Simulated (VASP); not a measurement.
MnGa, 2 atoms in the cell. Symmetry: P-6m2, No. 187, hexagonal system. The conventional cell has a = 2.745 Å, b = 2.745 Å, c = 4.096 Å, α = 90.00°, β = 90.00°, γ = 120.00°. Within 3.4 Å of Mn (site symmetry -6m2) lie 6 Ga at 2.59 Å and 6 Mn at 2.75 Å. Within 3.4 Å of Ga (site symmetry -6m2) lie 6 Mn at 2.59 Å and 6 Ga at 2.75 Å. 

| Item | Value |
| --- | --- |
| Program | VASP 6.6.1 |
| Task | single point |
| Functional | PBEsol |
| Potentials or basis | VASP PAW PBE potentials, release 64 (Mn_pv, Ga_d) |
| Cutoff | 520 eV |
| k mesh | 18 × 18 × 10 |
| Occupations | gaussian, width 0.1 eV |
| Spin | collinear spin, ferromagnetic start |
| Starting moments | [1.89, 0.0] μB |
| Dipole correction | no |
| Further INCAR settings | ALGO = Normal; EDIFF = 1e-06; NBANDS = 24 |

Potentials or basis: VASP PAW PBE potentials, release 64 (Mn_pv, Ga_d).

Command:

```console
$ cat potpaw_PBE.64/Mn_pv/POTCAR potpaw_PBE.64/Ga_d/POTCAR > POTCAR
$ mpirun -np 1 vasp_std > vasp.out
```

Hardware: 1 thread of Intel Xeon 8481C (shared host).

Question: How long does it take, and how much memory?

Answer: Wall time 2.1 min on 1 thread of Intel Xeon 8481C, on a shared host, peak memory 0.31 GiB. Counts: scf iterations 13, k points 222.
